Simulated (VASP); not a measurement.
Runs of VASP 6.6.1 on Sn. The structure is that of space group I4_1/amd (No. 141), or close to it. The cells are those of the table. 

| cell | cutoff (eV) | gap on the mesh (eV) | pressure (GPa) |
| --- | --- | --- | --- |
| a = 4.405 Å, angles 97.4, 97.4, 137.8°, 2 atoms | 520 | none | -1.3 |
| a = 4.434 Å, angles 97.4, 97.4, 137.8°, 2 atoms | 520 | none | -2.3 |
| a = 4.478 Å, angles 97.4, 97.4, 137.8°, 2 atoms | 520 | none | (a) |
| a = 4.414 Å, angles 97.3, 97.3, 138.2°, 2 atoms | 400 | none | -1.3 |
| a = 4.439, b = 4.439, c = 4.422 Å, angles 97.7, 97.7, 138.0°, 2 atoms | 520 | none | -1.8 |

Alike in all rows: task electric field gradients; level LDA; potentials or basis VASP PAW LDA potentials, release 64 (Sn_d); no spin polarisation; k mesh 15 × 15 × 15; smearing fermi-dirac 0.05 eV.

Q: Estimate the missing entries.

A: (a) -3.6.

Caveats: spin-orbit coupling is left out, which moves the levels of the heavy elements; the cell stands under tension (at least some runs).

A k mesh can miss the band edges, and the runs leave out spin-orbit coupling on Sn.

A gap of «none» marks levels without a gap at the run's occupations.

Time and hardware: 5 timed runs behind this (inputs of 2 atoms) took 2.5 to 4.4 min of wall time each (median 3.7 min), on 1 to 2 MPI ranks of various AMD EPYC and Intel Xeon processors. Launch command of the longest: `mpirun -np 2 vasp_std > vasp.out`. The hosts were shared with other jobs.
